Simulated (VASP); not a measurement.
# Hf3MoSeS (an interface model) in VASP: further runs

Runs on Hf3MoSeS (an interface model). Level: PBEsol+D3(BJ). Tasks: single point.

All numbers are computed with VASP 6.6.1; they aren't measurements. Logs are shortened: lines on timing, memory, paths and dates and some standing lists are left out, and cuts for length are marked.

## (1) The cell of the first run

The cell holds layers of an interface, 6 atoms: a = 3.176 Å, b = 3.176 Å, c = 25.030 Å, α = 90.00°, β = 90.00°, γ = 120.00°.

## (2) Single point, PBEsol+D3(BJ)

Input file INCAR:

```
SYSTEM = Hf3MoSeS
ALGO     = Normal         ! electronic algorithm
DIPOL    = 0.5 0.5 0.492
EDIFF    = 1E-6           ! SCF threshold, eV
ENCUT    = 400            ! plane-wave cutoff, eV
GGA      = PS             ! functional
GGA_COMPAT= .False.      
IDIPOL   = 3            
ISIF     = 2              ! what is computed and relaxed
ISMEAR   = 1              ! smearing method
IVDW     = 12             ! dispersion correction
LASPH    = .True.         ! aspherical terms in the spheres
LCHARG   = .False.        ! write CHGCAR
LDIPOL   = .True.       
LREAL    = .False.        ! projectors in reciprocal space
LWAVE    = .False.        ! write WAVECAR
NBANDS   = 37             ! bands
NELM     = 120            ! most SCF steps
NELMDL   = -8           
PREC     = Accurate       ! precision mode
SIGMA    = 0.1            ! smearing width, eV
```

Input file KPOINTS:

```
k-points
0
Gamma
  8 8 1
  0 0 0
```

Input file POSCAR:

```
Hf3MoSeS
1.0
    3.1756130442      0.0000000000      0.0000000000
   -1.5878065221      2.7501615688      0.0000000000
    0.0000000000      0.0000000000     25.0302564866
Hf S Mo Se
3 1 1 1
Direct
    0.6666666667      0.3333333333      0.2796615370
    0.3333333333      0.6666666667      0.3721729340
    0.6666666667      0.3333333333      0.4735704374
    0.3333333333      0.6666666667      0.5421995741
    0.6666666667      0.3333333333      0.6079596834
    0.3333333333      0.6666666667      0.6753486927
```

Potentials or basis: VASP PAW PBE potentials, release 64 (Hf_pv, S, Mo_sv, Se).

The run is started by

```bash
cat potpaw_PBE.64/Hf_pv/POTCAR potpaw_PBE.64/S/POTCAR potpaw_PBE.64/Mo_sv/POTCAR potpaw_PBE.64/Se/POTCAR > POTCAR
mpirun -np 1 vasp_std > vasp.out
```

OUTCAR:

```text
SYSTEM = Hf3MoSeS
   EDIFF = 1E-6
   ENCUT = 400
   GGA = PS
   ISIF = 2
   ISMEAR = 1
   IVDW = 12
   LASPH = .True.
   LREAL = .False.
   NELM = 120
   NELMDL = -8
   PREC = Accurate
 IVDW          = 12

 ion  position               nearest neighbor table
   1  0.667  0.333  0.280-   2 2.95   2 2.95   2 2.95
   2  0.333  0.667  0.372-   1 2.95   1 2.95   1 2.95   3 3.13   3 3.13   3 3.13
   3  0.667  0.333  0.474-   4 2.51   4 2.51   4 2.51   2 3.13   2 3.13   2 3.13   5 3.36
   4  0.333  0.667  0.542-   5 2.46   5 2.46   5 2.46   3 2.51   3 2.51   3 2.51
   5  0.667  0.333  0.608-   4 2.46   4 2.46   4 2.46   6 2.49   6 2.49   6 2.49   3 3.36
   6  0.333  0.667  0.675-   5 2.49   5 2.49   5 2.49

  LATTYP: Found a hexagonal cell.
 ALAT       =     3.1756130442
 C/A-ratio  =     7.8820234513

  Lattice vectors:

 A1 = (   3.1756130442,   0.0000000000,   0.0000000000)
 A2 = (  -1.5878065221,   2.7501615688,   0.0000000000)
 A3 = (   0.0000000000,   0.0000000000,  25.0302564866)

Analysis of symmetry for initial positions (statically):
=====================================================================
 Subroutine PRICEL returns:
 Original cell was already a primitive cell.

 Routine SETGRP: Setting up the symmetry group for a
 hexagonal supercell.

 Subroutine GETGRP returns: Found  6 space group operations
 (whereof  6 operations were pure point group operations)
 out of a pool of 24 trial point group operations.

The static configuration has the point symmetry C_3v.

Analysis of symmetry for dynamics (positions and initial velocities):
=====================================================================
 Subroutine PRICEL returns:
 Original cell was already a primitive cell.

 Routine SETGRP: Setting up the symmetry group for a
 hexagonal supercell.

 Subroutine GETGRP returns: Found  6 space group operations
 (whereof  6 operations were pure point group operations)
 out of a pool of 24 trial point group operations.

The dynamic configuration has the point symmetry C_3v.

 Subroutine INISYM returns: Found  6 space group operations
 (whereof  6 operations are pure point group operations),
 and found     1 'primitive' translations

----------------------------------------------------------------------------------------

                                     Primitive cell

  volume of cell :     218.6005

  direct lattice vectors                    reciprocal lattice vectors
     3.175613044  0.000000000  0.000000000     0.314899828  0.181807500  0.000000000
    -1.587806522  2.750161569  0.000000000     0.000000000  0.363615000  0.000000000
     0.000000000  0.000000000 25.030256487     0.000000000  0.000000000  0.039951648

  length of vectors
     3.175613044  3.175613044 25.030256487     0.363615000  0.363615000  0.039951648

  position of ions in fractional coordinates (direct lattice)
     0.666666667  0.333333333  0.279661537
     0.333333333  0.666666667  0.372172934
     0.666666667  0.333333333  0.473570437
     0.333333333  0.666666667  0.542199574
     0.666666667  0.333333333  0.607959683
     0.333333333  0.666666667  0.675348693

  ion indices of the primitive-cell ions
   primitive index   ion index
                 1           1
                 2           2
                 3           3
                 4           4
                 5           5
                 6           6

----------------------------------------------------------------------------------------

 KPOINTS: k-points

Automatic generation of k-mesh.
 Grid dimensions read from file:
 generate k-points for:    8    8    1

 Generating k-lattice:

  Cartesian coordinates                     Fractional coordinates (reciprocal lattice)
     0.039362478  0.022725938  0.000000000     0.125000000  0.000000000  0.000000000
     0.000000000  0.045451875  0.000000000     0.000000000  0.125000000  0.000000000
     0.000000000  0.000000000  0.039951648     0.000000000  0.000000000  1.000000000

  Length of vectors
     0.045451875  0.045451875  0.039951648

  Shift w.r.t. Gamma in fractional coordinates (k-lattice)
     0.000000000  0.000000000  0.000000000

 Subroutine IBZKPT returns following result:
 ===========================================

 Found     10 irreducible k-points:

 Following reciprocal coordinates:
            Coordinates               Weight
  0.000000  0.000000  0.000000      1.000000
  0.125000 -0.000000  0.000000      6.000000
  0.250000 -0.000000  0.000000      6.000000
  0.375000  0.000000  0.000000      6.000000
  0.500000 -0.000000  0.000000      3.000000
  0.125000  0.125000  0.000000      6.000000
  0.250000  0.125000  0.000000     12.000000
  0.375000  0.125000  0.000000     12.000000
  0.250000  0.250000  0.000000      6.000000
  0.375000  0.250000  0.000000      6.000000
   k-points           NKPTS =     10   k-points in BZ     NKDIM =     10   number of bands    NBANDS=     37
   number of dos      NEDOS =    301   number of ions     NIONS =      6
   total plane-waves  NPLWV =  96768
   dimension x,y,z NGX =    24 NGY =   24 NGZ =  168
   dimension x,y,z NGXF=    48 NGYF=   48 NGZF=  336
   ions per type =               3   1   1   1
   NGX,Y,Z   is equivalent  to a cutoff of  12.56, 12.56, 11.16 a.u.
   NGXF,Y,Z  is equivalent  to a cutoff of  25.13, 25.13, 22.32 a.u.
 SYSTEM =  Hf3MoSeS
   PREC   = accura    normal or accurate (medium, high low for compatibility)
   ISTART =      0    job   : 0-new  1-cont  2-samecut
   ICHARG =      2    charge: 1-file 2-atom 10-const
   ISPIN  =      1    spin polarized calculation?
   LNONCOLLINEAR =      F non collinear calculations
   LSORBIT =      F    spin-orbit coupling
   LASPH  =      T    aspherical Exc in radial PAW
   ENCUT  =  400.0 eV  29.40 Ry    5.42 a.u.   5.18  5.18 40.82*2*pi/ulx,y,z
   NELM   =    120;   NELMIN=  2; NELMDL= -8     # of ELM steps
   EDIFF  = 0.1E-05   stopping-criterion for ELM
   LREAL  =      F    real-space projection
   EDIFFG = 0.1E-04   stopping-criterion for IOM
   NSW    =      0    number of steps for IOM
   IBRION =     -1    ionic relax: 0-MD 1-quasi-New 2-CG
   NFREE  =      0    steps in history (QN), initial steepest desc. (CG)
   ISIF   =      2    stress and relaxation
   ISYM   =      2    0-nonsym 1-usesym 2-fastsym
   POTIM  = 0.5000    time-step for ionic-motion
   TEBEG  =    0.0;   TEEND  =   0.0 temperature during run
   PSTRESS=    0.0 pullay stress
   NELECT =      56.0000    total number of electrons
   NUPDOWN=      -1.0000    fix difference up-down
   EMIN   =  10.00;   EMAX   =-10.00  energy-range for DOS
   EFERMI =   0.00;   METHOD = LEGACY
   ISMEAR =     1;   SIGMA  =   0.10  broadening in eV -4-tet -1-fermi 0-gaus
   EFERMI_NEDOS =   21; number of points for ismear=-14 and -15
   IALGO  =     38    algorithm
   IMIX   =      4    mixing-type and parameters
     AMIX     =   0.40;   BMIX     =  1.00
     AMIX_MAG =   1.60;   BMIX_MAG =  1.00
  volume/ion in A,a.u.               =      36.43       245.86
  Fermi-wavevector in a.u.,A,eV,Ry     =   1.039730  1.964804 14.708415  1.081038
  Thomas-Fermi vector in A             =   2.174273
   LORBIT       =      0    0 simple, 1 ext, 2 COOP (PROOUT), +10 PAW based schemes
   GGA     = PS    functional components
   LHFCALC =     F    Hartree Fock is set to
   AEXX    =    0.0000 exact exchange contribution
   IVDW    =    12    specifies the selected vdW correction
   LEPSILON=     F    determine dielectric tensor
   LRPA    =     F    only Hartree local field effects (RPA)
 non-spin polarized calculation
 Methfessel and Paxton  Order N= 1 SIGMA  =   0.10
  energy-cutoff  :      400.00
  volume of cell :      218.60
 maximum number of plane-waves:      4006
 NGX is ok and might be reduce to    24
   NGX = 11   NGY = 11   NGZ = 81

 dipolmoment           0.000000      0.000000      0.010921 electrons x Angstroem

 number of electron      55.9999994 magnetization

 dipolmoment           0.000000      0.000000     -0.019431 electrons x Angstroem

 Free energy of the ion-electron system (eV)
  ---------------------------------------------------
  ext. energy  EPLUGINS =         0.00000000
  ---------------------------------------------------
  free energy    TOTEN  =       -53.31711635 eV

  energy without entropy =      -53.31524333  energy(sigma->0) =      -53.31649201

 E-fermi :   1.6046     XC(G=0):  -6.5890

 val. band max:        1.5659732893   @ k =   0.1250  -0.0000   0.0000
 cond. band min:       1.6259550796   @ k =   0.3750   0.1250   0.0000
 fundamental gap:      0.0599817904
 Fermi energy:         1.6045702081

 k-point     1 :       0.0000    0.0000    0.0000
  band No.  band energies     occupation
      1     -60.1038      2.00000
      2     -34.4360      2.00000
      3     -34.0399      2.00000
      4     -34.0399      2.00000
      5     -29.3883      2.00000
      6     -29.0702      2.00000
[... 29 lines left out ...]
     36       3.4873     -0.00000
     37       3.8917      0.00000

 k-point     2 :       0.1250   -0.0000    0.0000
  band No.  band energies     occupation
      1     -60.0980      2.00000
      2     -34.4244      2.00000
      3     -34.0975      2.00000
      4     -34.0529      2.00000
      5     -29.3615      2.00000
      6     -29.0608      2.00000
[... 29 lines left out ...]
     36       3.5581     -0.00000
     37       3.7362      0.00000

 k-point     3 :       0.2500   -0.0000    0.0000
  band No.  band energies     occupation
      1     -60.0842      2.00000
      2     -34.3959      2.00000
      3     -34.2348      2.00000
      4     -34.0846      2.00000
      5     -29.3064      2.00000
      6     -29.1122      2.00000
[... 29 lines left out ...]
     36       4.0905      0.00000
     37       4.1247      0.00000
[... 201 lines left out ...]
 k-point     9 :       0.2500    0.2500    0.0000
  band No.  band energies     occupation
      1     -60.0645      2.00000
      2     -34.3555      2.00000
      3     -34.3527      2.00000
      4     -34.2022      2.00000
      5     -29.3073      2.00000
      6     -29.2232      2.00000
[... 29 lines left out ...]
     36       4.6255      0.00000
     37       5.1278      0.00000

 k-point    10 :       0.3750    0.2500    0.0000
  band No.  band energies     occupation
      1     -60.0604      2.00000
      2     -34.3571      2.00000
      3     -34.3469      2.00000
      4     -34.2467      2.00000
      5     -29.3048      2.00000
      6     -29.2241      2.00000
[... 29 lines left out ...]
     36       4.9170      0.00000
     37       5.6933      0.00000

------------------------ aborting loop because EDIFF is reached ----------------------------------------

 vacuum level on the upper side and lower side of the slab       (xc-potential included)        -0.200        -0.025

 Edisp (eV)   -2.48388

 E8    (eV) :    -1.7779

  FORCE on cell =-STRESS in cart. coord.  units (eV):
  Direction    XX          YY          ZZ          XY          YZ          ZX
  --------------------------------------------------------------------------------------
  -------------------------------------------------------------------------------------
  Total      -0.65122    -0.65122    -0.18856     0.00000     0.00000    -0.00000
  in kB      -4.77294    -4.77294    -1.38199     0.00000     0.00000    -0.00000
  external pressure =       -3.64 kB  Pullay stress =        0.00 kB

 VOLUME and BASIS-vectors are now :
 -----------------------------------------------------------------------------
  energy-cutoff  :      400.00
  volume of cell :      218.60
      direct lattice vectors                 reciprocal lattice vectors
     3.175613044  0.000000000  0.000000000     0.314899828  0.181807500  0.000000000
    -1.587806522  2.750161569  0.000000000     0.000000000  0.363615000  0.000000000
     0.000000000  0.000000000 25.030256487     0.000000000  0.000000000  0.039951648

 POSITION                                       TOTAL-FORCE (eV/Angst)
 -----------------------------------------------------------------------------------
      1.58781      0.91672      7.00000         0.000000      0.000000      0.044275
     -0.00000      1.83344      9.31558         0.000000     -0.000000     -0.035699
      1.58781      0.91672     11.85359         0.000000      0.000000      0.008092
     -0.00000      1.83344     13.57139         0.000000     -0.000000     -0.068356
      1.58781      0.91672     15.21739        -0.000000      0.000000      0.003786
     -0.00000      1.83344     16.90415         0.000000     -0.000000      0.047902
 -----------------------------------------------------------------------------------
    total drift:                               -0.000000      0.000000     -0.000457

  FREE ENERGIE OF THE ION-ELECTRON SYSTEM (eV)
  ---------------------------------------------------
  free  energy   TOTEN  =       -55.8009998690 eV

  energy  without entropy=      -55.7991268538  energy(sigma->0) =      -55.80037553

 vacuum level on the upper side and lower side of the slab         5.731         5.942
```

It took 6.3 min on 1 thread of Intel Xeon (Emerald Rapids), shared host; peak memory 0.35 GiB.

What came out:

```yaml
Free_energy: -55.8010 eV
Largest_force: 0.068 eV/Å
Band_gap_on_the_k_mesh: zero (bands 28 and 29 overlap by 0.61 eV)
Dispersion_energy_per_atom: -0.414 eV
```

Forces on the atoms (eV/Å):
```
Hf   0.000  0.000  0.044
Hf   0.000  0.000 -0.036
Hf   0.000  0.000  0.008
S    0.000  0.000 -0.068
Mo   0.000  0.000  0.004
Se   0.000  0.000  0.048
```

Caveat: the PAW data sets were made with another functional, which shifts forces and pressure a little; spin-orbit coupling is left out, which moves the levels of the heavy elements.

## (3) Single point, PBEsol+D3(BJ)

Input file INCAR:

```
PREC     = Accurate       # precision mode
ENCUT    = 400            # plane-wave cutoff, eV
EDIFF    = 1E-6           # SCF threshold, eV
ISMEAR   = 1              # smearing method
SIGMA    = 0.1            # smearing width, eV
LREAL    = False          # projectors in reciprocal space
LASPH    = True           # aspherical terms in the spheres
NELM     = 120            # most SCF steps
ALGO     = Normal         # electronic algorithm
ISIF     = 2              # what is computed and relaxed
LWAVE    = False          # write WAVECAR
LCHARG   = False          # write CHGCAR
LDIPOL   = True         
IDIPOL   = 3            
DIPOL    = 0.5 0.5 0.491
GGA      = PS             # functional
IVDW     = 12             # dispersion correction
NBANDS   = 37             # bands
GGA_COMPAT= False        
NELMDL   = -8
```

Input file KPOINTS:

```
regular mesh
0
Gamma
  12 12 1
```

Input file POSCAR:

```
Hf3MoSeS
1.0
    3.1756130442      0.0000000000      0.0000000000
   -1.5878065221      2.7501615688      0.0000000000
    0.0000000000      0.0000000000     25.0302564866
Hf S Mo Se
3 1 1 1
Direct
    0.6666666667      0.3333333333      0.2796615370
    0.3333333333      0.6666666667      0.3719784263
    0.6666666667      0.3333333333      0.4731990087
    0.3333333333      0.6666666667      0.5416234677
    0.6666666667      0.3333333333      0.6075109723
    0.3333333333      0.6666666667      0.6749305391
```

Potentials or basis: VASP PAW PBE potentials, release 64 (Hf_pv, S, Mo_sv, Se).

The run is started by

```bash
cat potpaw_PBE.64/Hf_pv/POTCAR potpaw_PBE.64/S/POTCAR potpaw_PBE.64/Mo_sv/POTCAR potpaw_PBE.64/Se/POTCAR > POTCAR
mpirun -np 1 vasp_std > vasp.out
```

It took 9.5 min on 1 thread of Intel Xeon 8481C, shared host; peak memory 0.38 GiB.

The run converged. Its results:

| Quantity | Value |
| --- | --- |
| Free energy | -55.8020 eV |
| Largest force | 0.066 eV/Å |
| Band gap on the k mesh | zero (bands 28 and 29 overlap by 0.73 eV) |
| Dispersion energy per atom | -0.414 eV |

Forces in eV/Å, atoms in the order of the input:
```
Hf   0.000  0.000  0.039
Hf   0.000  0.000 -0.032
Hf   0.000  0.000  0.011
S    0.000  0.000 -0.066
Mo   0.000  0.000  0.008
Se   0.000  0.000  0.041
```

Levels at points of the mesh, in eV from the Fermi level:
| k point | band 24 | band 25 | band 26 | band 27 | band 28 | band 29 | band 30 | band 31 | band 32 | band 33 |
| --- | --- | --- | --- | --- | --- | --- | --- | --- | --- | --- |
| (0.00, 0.00, 0.00) | -2.61 | -1.22 | -0.40 | -0.40 | -0.01 | 0.69 | 1.07 | 1.07 | 1.47 | 1.47 |
| (0.50, 0.00, 0.00) | -2.55 | -1.97 | -1.51 | -0.89 | 0.38 | 0.92 | 1.17 | 1.32 | 1.36 | 1.72 |

Caveat: the PAW data sets were made with another functional, which shifts forces and pressure a little; spin-orbit coupling is left out, which moves the levels of the heavy elements.

The gap in the log of VASP goes by the Fermi energy; the results here count the filled bands.